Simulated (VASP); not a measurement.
Runs of VASP 6.6.1 on Bi2Se3. The structure is that of space group R-3m (No. 166), or close to it. The cells are those of the table. 

```csv
cell,gap on the mesh (eV),pressure (GPa),largest force (eV/Å)
"a = 9.863 Å, angles 25.4°, 5 atoms",0.05,(a),0.51
"a = 9.342 Å, angles 24.2°, 5 atoms",(c),(b),1.47
"a = 9.819 Å, angles 23.7°, 5 atoms",0.15,3.7,0.38
"a = 9.371 Å, angles 25.5°, 5 atoms",0.09,3.7,0.52
"a = 10.283 Å, angles 22.6°, 5 atoms",0.37,0.1,0.19
```

Alike in all rows: task single point; level PBEsol; potentials or basis VASP PAW PBE potentials, release 64 (Bi_d, Se); no spin polarisation; k mesh 12 × 12 × 12; cutoff (eV) 500; smearing gaussian 0.03 eV.

Question: Fill in the values left out.

Answer: (a) -5.1; (b) 14.0; (c) 0.06.

Caveats: the PAW data sets were made with another functional, which shifts forces and pressure a little; spin-orbit coupling is left out, which moves the levels of the heavy elements; the cell stands under pressure (at least some runs); the cell stands under tension (at least some runs).

A k mesh can miss the band edges, and the runs leave out spin-orbit coupling on Bi, Se.

Run times: 5 timed runs behind this (PBEsol single point; inputs of 5 atoms) took 22 to 93 min of wall time each (median 57 min), on one MPI rank of various AMD EPYC and Intel Xeon processors. Launch command: `mpirun -np 1 vasp_std > vasp.out`. The hosts were shared, so the times are rough.
